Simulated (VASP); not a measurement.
Set up this calculation in VASP 6.6.1, as the native input.

```
Task                   : single point
Functional             : LDA
Potentials or basis    : VASP PAW LDA potentials, release 64 (K_sv, Cd, F)
Cutoff                 : 600 eV
k mesh                 : 5 × 5 × 5
Occupations            : gaussian, width 0.01 eV
Spin                   : no spin polarisation
Dipole correction      : no
Further INCAR settings : ALGO = Normal; EDIFF = 1e-06; NBANDS = 29
```

The structure of KCdF3 lies in POSCAR:

```
KCdF3
1.0
    4.3038459201      0.0000000000      0.0000000000
    0.0000000000      4.3038459201      0.0000000000
    0.0000000000      0.0000000000      4.3038459201
K Cd F
1 1 3
Direct
    0.0000000000      0.0000000000      0.0000000000
    0.5000000000      0.5000000000      0.5000000000
    0.0000000000      0.5000000000      0.5000000000
    0.5000000000      0.0000000000      0.5000000000
    0.5000000000      0.5000000000      0.0000000000
```

These files were run (other wordings do the same):

INCAR

```
  PREC = Accurate
  ENCUT = 600
  EDIFF = 1E-6
  ISMEAR = 0
  SIGMA = 0.01
  LREAL = False
  LASPH = True
  NELM = 120
  ALGO = Normal
  ISIF = 2
  LWAVE = False
  LCHARG = True
  GGA = CA
  LELF = True
  LVHAR = True
  NBANDS = 29
  GGA_COMPAT = False
```

KPOINTS

```
Automatic mesh
0
Gamma
  5 5 5
```

Potentials or basis: VASP PAW LDA potentials, release 64 (K_sv, Cd, F).

The run is started by

```sh
$ cat potpaw_LDA.64/K_sv/POTCAR potpaw_LDA.64/Cd/POTCAR potpaw_LDA.64/F/POTCAR > POTCAR
$ mpirun -np 1 vasp_std > vasp.out
```

It gave:

```json
{
 "Pressure": "0.7 GPa",
 "Band gap on the k mesh": "3.06 eV (least direct gap 4.95 eV)"
}
```

Caveat: an odd mesh through Γ misses points on the zone boundary, where band edges can lie.

Run time: 42 s on 1 thread of Intel Xeon 8481C, on a shared host, peak memory 0.18 GiB.
